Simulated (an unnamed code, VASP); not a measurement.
Ba: VASP beside the unnamed code

```
Ba
1.0
     6.62485    0.00000    0.00000
    -3.31242    5.73729    0.00000
     0.00000    0.00000    6.74664
Ba
4
Direct
  0.00000 0.00000 0.25000
  0.00000 0.00000 0.75000
  0.33333 0.66667 0.75000
  0.66667 0.33333 0.25000
```

Alike in both runs: task relaxation of cell and atoms; functional PBE; k mesh 3 × 3 × 4; occupations gaussian, width 0.1 eV; no spin polarisation.

|  | VASP | unnamed code |
| --- | --- | --- |
| version | VASP 6.6.1 | unnamed code |
| potentials or method | VASP PAW PBE potentials, release 64 (Ba_sv) | scalar-relativistic, plane waves, PAW |
| plane-wave cutoff (eV) | 600 | 420 |
| valence electrons in the cell | 40 | 40 |

|  | VASP | unnamed code | unnamed code less VASP |
| --- | --- | --- | --- |
| gap on the k mesh at the Fermi level, each at its own relaxed structure (eV) | none | none | - |
| relaxed volume (Å³/atom) | 66.39 | 64.11 | -2.287 |
| relaxed length of the cell vector where the two differ most in proportion (Å) | 6.737 | 6.625 | -0.1118 |

A gap of «none» marks a metal or a gap that the smearing closes.

The k mesh is coarse, so the values compare programs but aren't converged. Spin-orbit coupling is off throughout.
